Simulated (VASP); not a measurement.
A run of VASP 6.6.1:

INCAR

```
SYSTEM = YMg3
ALGO = Normal
EDIFF = 1E-6
ENCUT = 600
GGA = PS
GGA_COMPAT = .False.
ISIF = 2
ISMEAR = 1
LASPH = .True.
LCHARG = .False.
LREAL = .False.
LWAVE = .False.
NBANDS = 16
NELM = 120
PREC = Accurate
SIGMA = 0.1
```

Contents of KPOINTS:

```
k-points
0
Gamma
  4 4 4
  0 0 0
```

POSCAR

```
YMg3
1.0
    0.0000000000      3.6497825700      3.6497825700
    3.6497825700      0.0000000000      3.6497825700
    3.6497825700      3.6497825700      0.0000000000
Y Mg
1 3
Direct
   -0.0028841041     -0.0100480156      0.0112745970
    0.2490462029      0.2404139348      0.2558683967
    0.4970706697      0.4913630517      0.5061221905
    0.7469657238      0.7427264260      0.7566178492
```

Potentials or basis: VASP PAW PBE potentials, release 64 (Y_sv, Mg).

Launch:

```bash
$ cat potpaw_PBE.64/Y_sv/POTCAR potpaw_PBE.64/Mg/POTCAR > POTCAR
$ mpirun -np 1 vasp_std > vasp.out
```

Hardware: 1 thread of Intel Xeon 8481C, on a shared host.

**Question.** How long does it take, and how much memory?

**Answer.** It took 110 s on 1 thread of Intel Xeon 8481C, on a shared host, peak memory 0.31 GiB. Counts: scf iterations 12, k points 36.
